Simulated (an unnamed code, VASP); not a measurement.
**One calculation of SnO, two programs**

```
CELL_PARAMETERS angstrom
3.82017 0.00000 0.00000
0.00000 3.82017 0.00000
0.00000 0.00000 22.22607
ATOMIC_POSITIONS crystal
Sn 0.50000 0.00000 0.20246
Sn 0.00000 0.50000 0.30878
Sn 0.25000 0.00000 0.48875
Sn 0.75000 0.50000 0.59507
O 0.00000 0.00000 0.25562
O 0.50000 0.50000 0.25562
O 0.75000 0.00000 0.54191
O 0.25000 0.50000 0.54191
```

Alike in both runs: task single point; functional PBE; dispersion D3(BJ); k mesh 7 × 7 × 1; occupations gaussian, width 0.05 eV; no spin polarisation.

```csv
,VASP,unnamed code
version,VASP 6.6.1,unnamed code
potentials or method,"VASP PAW PBE potentials, release 64 (Sn_d, O)","scalar-relativistic, plane waves, PAW"
plane-wave cutoff (eV),520,420
valence electrons in the cell,80,80
```

|  | VASP | unnamed code | unnamed code less VASP |
| --- | --- | --- | --- |
| gap on the k mesh at the Fermi level (eV) | 2.51 | 2.54 | +0.025 |
| least direct gap on the mesh (eV) | 2.54 | 2.58 | +0.044 |
| rms of the force components (eV/Å) | 0.053 | 0.022 | -0.0306 |

How long it took:

|  | VASP | unnamed code |
| --- | --- | --- |
| wall time | not given | 24 s |
| run on | 1 core | 1 thread |
| processor | virtual AMD Turin | Arm Neoverse V2 |
| launch command | `mpirun -np 1 vasp_std > vasp.out` | `dft run input.yaml --threads 1 --pin off --max-ram 3072MiB --backend cpu --events-out ev --progress --plain --runs-dir out` |

Each time is that of a single run on a shared host, so it is rough. A run may also have computed things that aren't shown. The unnamed code was a development build. These times show the scale of the cost.
